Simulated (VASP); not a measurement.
Input of a VASP 6.6.1 run:

The input INCAR:

```
SYSTEM = AlP
  ALGO = Normal
  DIPOL = 0.5 0.5 0.500
  EDIFF = 1E-7
  EDIFFG = -0.02
  ENCUT = 450
  GGA = PS
  GGA_COMPAT = .False.
  IBRION = 2
  IDIPOL = 3
  ISIF = 2
  ISMEAR = 0
  KPAR = 4
  LASPH = .True.
  LCHARG = .False.
  LDIPOL = .True.
  LREAL = .False.
  LWAVE = .False.
  NELM = 120
  NELMDL = -8
  NELMIN = 4
  NSW = 100
  PREC = Accurate
  SIGMA = 0.05
```

Contents of KPOINTS:

```
k-points
0
Gamma
  7 3 1
  0 0 0
```

The input POSCAR:

```
AlP
1.0
    3.8681183878      0.0000000000      0.0000000000
    0.0000000000     10.9406909697      0.0000000000
    0.0000000000      0.0000000000     20.8021775816
Al P
8 8
Selective dynamics
Direct
    0.5000000000      0.7500000000      0.3605391777  F F F
    0.5000000000      0.2500000000      0.3605391777  F F F
    0.0000000000      0.5000000000      0.4535130592  F F F
    0.0000000000      0.0000000000      0.4535130592  F F F
    0.5000000000      0.2500000000      0.5464869408  T T T
    0.5000000000      0.7500000000      0.5464869408  T T T
    0.0000000000      0.0000000000      0.6394608223  T T T
    0.0000000000      0.5000000000      0.6394608223  T T T
    0.0000000000      0.1250000000      0.3605391777  F F F
    0.0000000000      0.6250000000      0.3605391777  F F F
    0.5000000000      0.8750000000      0.4535130592  F F F
    0.5000000000      0.3750000000      0.4535130592  F F F
    0.0000000000      0.6250000000      0.5464869408  T T T
    0.0000000000      0.1250000000      0.5464869408  T T T
    0.5000000000      0.3750000000      0.6394608223  T T T
    0.5000000000      0.8750000000      0.6394608223  T T T
```

Potentials or basis: VASP PAW PBE potentials, release 64 (Al, P).

Command:

```bash
$ cat potpaw_PBE.64/Al/POTCAR potpaw_PBE.64/P/POTCAR > POTCAR
$ mpirun -np 4 vasp_std > vasp.out
```

(1) Estimate the energy gained by relaxing.

(2) Predict the band gap on the k mesh.

Answers

(1) 79.5 meV/atom.

(2) 1.03 eV.

A run of the PBEsol relaxation behind this (16 atoms in its input) took 30 min on 4 MPI ranks of Intel Xeon Platinum 8488C (Sapphire Rapids). The host was shared, so the time is rough.
